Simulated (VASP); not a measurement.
# GaOs4 (Pm-3m) in VASP: relaxation of cell and atoms with PBE

Aim: the relaxation of cell and atoms of GaOs4 with PBE.

Everything below comes from runs of VASP 6.6.1. Logs are shortened: lines on timing, memory, paths and dates and some standing lists are left out, and cuts for length are marked.

## Step 1: The cell of the first run

The structure is cubic, space group Pm-3m (No. 221). The conventional cell has a = 4.297 Å, b = 4.297 Å, c = 4.297 Å, α = 90.00°, β = 90.00°, γ = 90.00°. Within 2.8 Å of Ga (site symmetry m-3m) lie 6 Os at 2.15 Å. Within 4.0 Å of Os (site symmetry m-3m) lie 12 Os at 3.04 Å and 8 Ga at 3.72 Å. Within 2.8 Å of Os (site symmetry 4/mmm) lie 2 Ga at 2.15 Å.

The cell was generated, and may not be a known phase.

## Step 2: Relaxation of cell and atoms, PBE

The input, INCAR:

```
ALGO = Normal
EDIFF = 1E-7
EDIFFG = -0.08
ENCUT = 600
GGA = PE
GGA_COMPAT = False
IBRION = 2
ISIF = 3
ISMEAR = 0
LASPH = True
LCHARG = False
LREAL = False
LWAVE = False
NELM = 120
NELMIN = 4
NSW = 36
PREC = Accurate
SIGMA = 0.2
```

The input, KPOINTS:

```
k-points
0
Gamma
  4 4 4
```

The input, POSCAR:

```
GaOs4
1.0
    4.2971986500      0.0000000000      0.0000000000
    0.0000000000      4.2971986500      0.0000000000
    0.0000000000      0.0000000000      4.2971986500
Ga Os
1 4
Direct
    0.5000000000      0.5000000000      0.5000000000
    0.0000000000      0.0000000000      0.0000000000
    0.5000000000      0.5000000000      0.0000000000
    0.5000000000      0.0000000000      0.5000000000
    0.0000000000      0.5000000000      0.5000000000
```

Potentials or basis: VASP PAW PBE potentials, release 64 (Ga_d, Os).

On the command line:

```bash
cat potpaw_PBE.64/Ga_d/POTCAR potpaw_PBE.64/Os/POTCAR > POTCAR
mpirun -np 1 vasp_std > vasp.out
```

OUTCAR:

```text
EDIFF = 1E-7
   EDIFFG = -0.08
   ENCUT = 600
   GGA = PE
   IBRION = 2
   ISIF = 3
   ISMEAR = 0
   LASPH = True
   LREAL = False
   NELM = 120
   NELMIN = 4
   NSW = 36
   PREC = Accurate

 ion  position               nearest neighbor table
   1  0.500  0.500  0.500-   3 2.15   4 2.15   5 2.15   3 2.15   4 2.15   5 2.15
   2  0.000  0.000  0.000-   3 3.04   4 3.04   5 3.04   4 3.04   5 3.04   3 3.04   5 3.04   5 3.04
                             3 3.04   4 3.04   4 3.04   3 3.04
   3  0.500  0.500  0.000-   1 2.15   1 2.15   4 3.04   5 3.04   2 3.04   4 3.04   5 3.04   2 3.04
                             4 3.04   4 3.04   2 3.04   5 3.04   5 3.04   2 3.04
   4  0.500  0.000  0.500-   1 2.15   1 2.15   3 3.04   5 3.04   2 3.04   3 3.04   2 3.04   3 3.04
                             5 3.04   3 3.04   2 3.04   5 3.04   2 3.04   5 3.04
   5  0.000  0.500  0.500-   1 2.15   1 2.15   3 3.04   4 3.04   2 3.04   3 3.04   2 3.04   4 3.04
                             2 3.04   2 3.04   3 3.04   4 3.04   3 3.04   4 3.04

  LATTYP: Found a simple cubic cell.
 ALAT       =     4.2971986500

  Lattice vectors:

 A1 = (   4.2971986500,   0.0000000000,   0.0000000000)
 A2 = (   0.0000000000,   4.2971986500,   0.0000000000)
 A3 = (   0.0000000000,   0.0000000000,   4.2971986500)

Analysis of symmetry for initial positions (statically):
=====================================================================
 Subroutine PRICEL returns:
 Original cell was already a primitive cell.

 Routine SETGRP: Setting up the symmetry group for a
 simple cubic supercell.

 Subroutine GETGRP returns: Found 48 space group operations
 (whereof 48 operations were pure point group operations)
 out of a pool of 48 trial point group operations.

The static configuration has the point symmetry O_h .

Analysis of symmetry for dynamics (positions and initial velocities):
=====================================================================
 Subroutine PRICEL returns:
 Original cell was already a primitive cell.

 Routine SETGRP: Setting up the symmetry group for a
 simple cubic supercell.

 Subroutine GETGRP returns: Found 48 space group operations
 (whereof 48 operations were pure point group operations)
 out of a pool of 48 trial point group operations.

The dynamic configuration has the point symmetry O_h .

 Subroutine INISYM returns: Found 48 space group operations
 (whereof 48 operations are pure point group operations),
 and found     1 'primitive' translations

----------------------------------------------------------------------------------------

                                     Primitive cell

  volume of cell :      79.3517

  direct lattice vectors                    reciprocal lattice vectors
     4.297198650  0.000000000  0.000000000     0.232709745  0.000000000  0.000000000
[... 73 lines left out ...]
   LSORBIT =      F    spin-orbit coupling
   LASPH  =      T    aspherical Exc in radial PAW
   ENCUT  =  600.0 eV  44.10 Ry    6.64 a.u.   8.58  8.58  8.58*2*pi/ulx,y,z
   NELM   =    120;   NELMIN=  4; NELMDL= -5     # of ELM steps
   EDIFF  = 0.1E-06   stopping-criterion for ELM
   LREAL  =      F    real-space projection
   EDIFFG = -.8E-01   stopping-criterion for IOM
   NSW    =     36    number of steps for IOM
   IBRION =      2    ionic relax: 0-MD 1-quasi-New 2-CG
   NFREE  =      1    steps in history (QN), initial steepest desc. (CG)
   ISIF   =      3    stress and relaxation
   ISYM   =      2    0-nonsym 1-usesym 2-fastsym
   POTIM  = 0.5000    time-step for ionic-motion
   TEBEG  =    0.0;   TEEND  =   0.0 temperature during run
   PSTRESS=    0.0 pullay stress
   NELECT =      45.0000    total number of electrons
   NUPDOWN=      -1.0000    fix difference up-down
   EMIN   =  10.00;   EMAX   =-10.00  energy-range for DOS
   EFERMI =   0.00;   METHOD = LEGACY
   ISMEAR =     0;   SIGMA  =   0.20  broadening in eV -4-tet -1-fermi 0-gaus
   EFERMI_NEDOS =   21; number of points for ismear=-14 and -15
   IALGO  =     38    algorithm
   IMIX   =      4    mixing-type and parameters
     AMIX     =   0.40;   BMIX     =  1.00
     AMIX_MAG =   1.60;   BMIX_MAG =  1.00
  volume/ion in A,a.u.               =      15.87       107.10
  Fermi-wavevector in a.u.,A,eV,Ry     =   1.355065  2.560702 24.983046  1.836202
  Thomas-Fermi vector in A             =   2.482184
   LORBIT       =      0    0 simple, 1 ext, 2 COOP (PROOUT), +10 PAW based schemes
   GGA     = PE    functional components
   LHFCALC =     F    Hartree Fock is set to
   AEXX    =    0.0000 exact exchange contribution
   IVDW    =     0    specifies the selected vdW correction
   LEPSILON=     F    determine dielectric tensor
   LRPA    =     F    only Hartree local field effects (RPA)
 conjugate gradient relaxation of ions
 non-spin polarized calculation
 Gauss-broadening in eV      SIGMA  =   0.20
  energy-cutoff  :      600.00
  volume of cell :       79.35
 maximum number of plane-waves:      2680
 NGX is ok and might be reduce to    36

--------------------------------------- Ionic step        1  -------------------------------------------

 number of electron      45.0000016 magnetization

 Free energy of the ion-electron system (eV)
  ---------------------------------------------------
  ext. energy  EPLUGINS =         0.00000000
  ---------------------------------------------------
  free energy    TOTEN  =       -36.45517666 eV

  energy without entropy =      -36.29268521  energy(sigma->0) =      -36.37393094

------------------------ aborting loop because EDIFF is reached ----------------------------------------

  FORCE on cell =-STRESS in cart. coord.  units (eV):
  Direction    XX          YY          ZZ          XY          YZ          ZX
  --------------------------------------------------------------------------------------
  -------------------------------------------------------------------------------------
  Total        9.8813057      9.8813057      9.8813057     -0.0000000      0.0000000     -0.0000000
  in kB      199.5118188    199.5118188    199.5118188     -0.0000000      0.0000000     -0.0000000
  external PRESSURE =     199.5118188 kB  Pullay stress =       0.0000000 kB
[... 104 lines left out ...]
--------------------------------------- Ionic step        4  -------------------------------------------

 number of electron      44.9999981 magnetization

 Free energy of the ion-electron system (eV)
  ---------------------------------------------------
  ext. energy  EPLUGINS =         0.00000000
  ---------------------------------------------------
  free energy    TOTEN  =       -36.83305172 eV

  energy without entropy =      -36.65981609  energy(sigma->0) =      -36.74643390

 E-fermi :   6.2080     XC(G=0): -12.4803

 val. band max:        6.2051416672   @ k =   0.2500   0.0000   0.0000
 cond. band min:       6.2294370824   @ k =   0.5000   0.2500   0.0000
 fundamental gap:      0.0242954153
 Fermi energy:         6.2079757272

 k-point     1 :       0.0000    0.0000    0.0000
  band No.  band energies     occupation
      1      -9.2733      2.00000
      2      -9.2733      2.00000
      3      -8.9123      2.00000
      4      -8.9123      2.00000
      5      -8.9123      2.00000
      6      -5.1191      2.00000
[... 321 lines left out ...]
  FREE ENERGIE OF THE ION-ELECTRON SYSTEM (eV)
  ---------------------------------------------------
  free  energy   TOTEN  =       -36.8330517209 eV

  energy  without entropy=      -36.6598160871  energy(sigma->0) =      -36.74643390

 reached required accuracy - stopping structural energy minimisation
```

Run time: 2.1 min. Hardware: 1 thread of Intel Xeon (Emerald Rapids), shared host; peak memory 0.23 GiB.

What came out:

| Property | Result |
| --- | --- |
| Free energy | -36.8331 eV |
| Relaxed volume | 17.20 Å³/atom |
| Relaxed cell | a = 4.414 Å, b = 4.414 Å, c = 4.414 Å, α = 90.00°, β = 90.00°, γ = 90.00° |
| Space group after relaxing (to 0.1 Å) | Pm-3m (No. 221) |
| Energy gained by relaxing | 75.6 meV/atom |
| Ionic steps | 4 |
| Pressure after relaxing | -0.2 GPa |
| Band gap on the k mesh | zero (an odd number of electrons rules out a gap without spin polarisation) |

The path:
```
step  energy change (eV)  largest force (eV/Å)  pressure (GPa)  volume (Å³)
   1              0.0000                0.0000           19.95        79.35
   2              1.3127                0.0000          -24.22       104.28
   3             -0.3759                0.0000           -1.21        86.45
   4             -0.3779                0.0000           -0.15        85.99
```

Final structure:
```
Ga Os
1.0
     4.41390    0.00000    0.00000
     0.00000    4.41390    0.00000
     0.00000    0.00000    4.41390
Ga Os
1 4
Direct
  0.50000 0.50000 0.50000
  0.00000 0.00000 0.00000
  0.50000 0.50000 0.00000
  0.50000 0.00000 0.50000
  0.00000 0.50000 0.50000
```

Caveat: the k points lie up to 0.36 Å⁻¹ apart in the final cell, too coarse for converged energies and pressures of a metal; spin-orbit coupling is left out, which moves the levels of the heavy elements.

The gap in the log of VASP goes by the Fermi energy; the results here count the filled bands.